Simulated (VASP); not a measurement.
AlN:

```
Al N
1.0
     0.00000    2.18399    2.18399
     2.18399    0.00000    2.18399
     2.18399    2.18399    0.00000
Al N
1 1
Direct
  0.00000 0.00000 0.00000
  0.75000 0.75000 0.75000
```

Program: VASP 6.6.1. Alike in all runs: task single point; potentials or basis VASP PAW PBE potentials, release 64 (Al, N); no spin polarisation; cell as given; k mesh 4 × 4 × 4; smearing gaussian 0.01 eV.

Problem. Order these runs on this cell by their band gap on the k mesh, lowest first.
A. level PBE0; cutoff (eV) 520; grid for exact exchange (PRECFOCK) Normal; share of exact exchange 0.25
B. level PBE; cutoff (eV) 600
C. level r2SCAN; cutoff (eV) 660

Solution. B (3.29 eV), C (3.91 eV), A (5.34 eV).

Caveats: all runs use coarse meshes.

A k mesh can miss the band edges.

Wall-clock times with 2 atoms in the input: PBE single point, 4.9 s; r2SCAN single point, 22 s; PBE0 single point, 60 s. They ran on one MPI rank of Intel Xeon 8481C. Each time covers all that its run computed. The hosts were shared, so the times are rough.
